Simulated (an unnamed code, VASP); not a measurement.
# SiSn2: VASP beside the unnamed code

File INCAR:

```
SYSTEM = SiSn2
PREC = Accurate ; ENCUT = 600
EDIFF = 1E-6 ; ISMEAR = 0
SIGMA = 0.1 ; LREAL = .False.
LASPH = .True. ; NELM = 60
ALGO = Normal ; ISIF = 3
LWAVE = .False. ; LCHARG = .False.
GGA = PE ; IBRION = 2
NSW = 90 ; EDIFFG = -0.04
```

Contents of KPOINTS:

```
Automatic mesh
0
Gamma
  6 6 4
  0 0 0
```

File POSCAR:

```
SiSn2
1.0
    4.0516841694      0.0000000000      0.0000000000
   -2.0258420847      3.5088614188      0.0000000000
    0.0000000000      0.0000000000      4.3747420433
Si Sn
1 2
Direct
    0.0000000000      0.0000000000      0.0000000000
    0.3333333333      0.6666666667      0.5000000000
    0.6666666667      0.3333333333      0.5000000000
```

Input for the unnamed code:

```yaml
crystal:
  lattice:
    - [4.0516841694, 0.0, 0.0]
    - [-2.0258420847, 3.5088614188, 0.0]
    - [0.0, 0.0, 4.3747420433]
  atoms:
    - { symbol: Si, position: [0.0, 0.0, 0.0] }
    - { symbol: Sn, position: [0.3333333333, 0.6666666667, 0.5] }
    - { symbol: Sn, position: [0.6666666667, 0.3333333333, 0.5] }
basis:
  ecutwfc: 420
kpoints:
  mp_grid: { grid: [6, 6, 4] }
hamiltonian:
  xc: pbe
scf:
  occupations: { method: gaussian, width: 0.1 }
  lower_state_search: "off"
output:
  forces: true
  stress: true
  eigenvalues: true
relax:
  adjacent_minimum: "off"
  f_tol: 0.04
  max_steps: 70
  cell: { stress_tol: 0.4 }
```

Alike in both runs: task relaxation of cell and atoms; functional PBE; k mesh 6 × 6 × 4; occupations gaussian, width 0.1 eV; no spin polarisation.

|  | VASP | unnamed code |
| --- | --- | --- |
| version | VASP 6.6.1 | unnamed code |
| potentials or method | VASP PAW PBE potentials, release 64 (Si, Sn_d), cutoff 600 eV | scalar-relativistic, plane waves, PAW |
| valence electrons in the cell | 32 | 32 |

VASP gave:

| Quantity | Value |
| --- | --- |
| gap on the k mesh at the Fermi level, each at its own relaxed structure (eV) | none |
| relaxed volume (Å³/atom) | 24.34 |
| relaxed cell length with the largest relative difference (Å) | 3.146 |

Problem. What did the unnamed code give for the same quantities?

Solution. gap on the k mesh at the Fermi level, each at its own relaxed structure (eV): none; relaxed volume (Å³/atom): 24.34; relaxed cell length with the largest relative difference (Å): 3.162.

A gap of «none» marks a metal or a gap that the smearing closes.

Noted on VASP's run: the volume moved by over 15 %.

Time and hardware:

- unnamed code: 15 s of wall time on 1 thread of an Intel Xeon 6975P-C (Granite Rapids), started by `dft run input.yaml --threads 1 --pin off --max-ram 2560MiB --backend cpu --events-out ev --progress --plain --runs-dir out`.

Each run was timed once on a shared host, so it is rough. The unnamed code's time covers its whole relaxation, of 15 steps. The unnamed code was a development build.
